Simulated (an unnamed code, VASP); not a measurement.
## Two plane-wave programs on SiC

```
CELL_PARAMETERS angstrom
3.07600 0.00000 0.00000
-1.53800 2.66389 0.00000
0.00000 0.00000 5.04800
ATOMIC_POSITIONS crystal
Si 0.36149 0.72298 0.00000
Si 0.63851 0.27702 0.50000
C 0.30779 0.61558 0.38500
C 0.69221 0.38442 0.88500
```

Change from the starting cell: mode 4 (262.2 1/cm) frozen in, largest displacement -0.150 Å.

Alike in both runs: task single point; functional LDA; k mesh 12 × 12 × 6; occupations gaussian, width 0.05 eV; no spin polarisation.

```csv
,VASP,unnamed code
version,VASP 6.6.1,unnamed code
potentials or method,"VASP PAW LDA potentials, release 64 (Si, C)","scalar-relativistic, plane waves, PAW"
plane-wave cutoff (eV),520,420
valence electrons in the cell,16,16
```

|  | VASP | unnamed code | unnamed code less VASP |
| --- | --- | --- | --- |
| gap on the k mesh at the Fermi level (eV) | 1.92 | 1.93 | +0.014 |
| least direct gap on the mesh (eV) | 4.07 | 4.08 | +0.010 |
| pressure (GPa) | -4.0 | -4.4 | -0.38 |
| traceless stress, the component that is largest in VASP (GPa) | 3.23 | 3.19 | -0.034 |
| rms of the force components (eV/Å) | 0.648 | 0.648 | -0.0004 |

LDA's correlation is that of Perdew and Zunger in VASP and of Perdew and Wang (1992) in the unnamed code. Atom by atom the forces differ by 0.001 eV/Å (rms over components).

How long it took:

- unnamed code: 7.4 s of wall time on 2 threads of an Intel Xeon Platinum 8259CL (Skylake/Cascade Lake), started by `dft run input.yaml --threads 2 --pin off --max-ram 5120MiB --backend cpu --events-out ev --progress --plain --runs-dir out`.

Each run was timed once on a host shared with other jobs, which can slow it. A time includes anything else that the run computed. The unnamed code was a development build. These times show the scale of the cost.
